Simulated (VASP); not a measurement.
Runs of VASP 6.6.1 on CuO. The structure is monoclinic, space group Cc (No. 9). Conventional cell: a = 4.689 Å, b = 3.427 Å, c = 5.132 Å, α = 90.00°, β = 99.65°, γ = 90.00°. Within 2.5 Å of Cu (site symmetry 1) lie 4 O at 1.91 to 2.02 Å. O (site symmetry 1) has 4 Cu at 1.91 to 2.02 Å within 2.5 Å. 

```csv
potentials or basis,k mesh,cutoff (eV),smearing,gap on the mesh (eV),pressure (GPa),largest force (eV/Å)
"VASP PAW PBE potentials, release 64 (Cu, O)",16 × 16 × 8,520,fermi-dirac 0.01 eV,none,-2.1,0.76
"VASP PAW PBE potentials, release 64 (Cu_sv_GW, O)",16 × 16 × 8,820,gaussian 0.1 eV,none,-3.5,0.76
"VASP PAW PBE potentials, release 64 (Cu, O)",16 × 16 × 8,520,fermi-dirac 0.02 eV,none,-2.1,0.76
"VASP PAW PBE potentials, release 64 (Cu, O)",16 × 16 × 8,520,fermi-dirac 0.05 eV,none,(a),0.76
"VASP PAW PBE potentials, release 64 (Cu, O)",1 × 1 × 1,520,gaussian 0.1 eV,-,-2.8,1.68
```

Alike in all rows: task single point; level PBEsol; no spin polarisation; cell as given.

Task: Fill in the values left out.

Result: (a) -2.0.

Caveats: some runs use coarse meshes; the PAW data sets were made with another functional, which shifts forces and pressure a little; semilocal functionals often make such compounds metallic where correlation or magnetic order opens a gap, which also shifts bond lengths (at least some runs); the cell stands under tension (at least some runs).

A gap of «none» marks levels without a gap at the run's occupations.

The runs don't all hold the same shells in valence.

Timing: 5 timed runs behind this (PBEsol single point; inputs of 4 atoms) took 4.7 s to 11 min of wall time each (median 3.2 min), on one MPI rank of Intel Xeon 6975P-C (Granite Rapids) or Intel Xeon Platinum 8488C (Sapphire Rapids). Launch command of the longest: `mpirun -np 1 vasp_std > vasp.out`. The hosts were shared, so the times are rough.
